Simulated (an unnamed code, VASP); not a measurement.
**One calculation of Os, two programs**

```xyz
2
Lattice="2.8348 0.0000 0.0000 -1.4174 2.4550 0.0000 0.0000 0.0000 4.4562" Properties=species:S:1:pos:R:3 pbc="T T T"
Os    0.0000    1.6367    1.1140
Os    1.4174    0.8183    3.3421
```

Alike in both runs: task single point; functional BLYP; k mesh 21 × 21 × 12; occupations fermi-dirac, width 0.1 eV; no spin polarisation.

|  | VASP | unnamed code |
| --- | --- | --- |
| version | VASP 6.6.1 | unnamed code |
| potentials or method | VASP PAW PBE potentials, release 64 (Os_sv_GW) | plane waves (420 eV) with PAW, scalar-relativistic |
| plane-wave cutoff (eV) | 560 | 420 |
| valence electrons in the cell | 32 | 32 |

|  | VASP | unnamed code | unnamed code less VASP |
| --- | --- | --- | --- |
| pressure (GPa) | -12.3 | -12.2 | +0.07 |
| traceless stress, the component that is largest in VASP (GPa) | -0.13 | -0.22 | -0.089 |

VASP's potentials were made for PBE, not for BLYP. The functional is the same, so the differences come from potentials, cutoffs and numerics.

Neither program's run includes spin-orbit coupling.
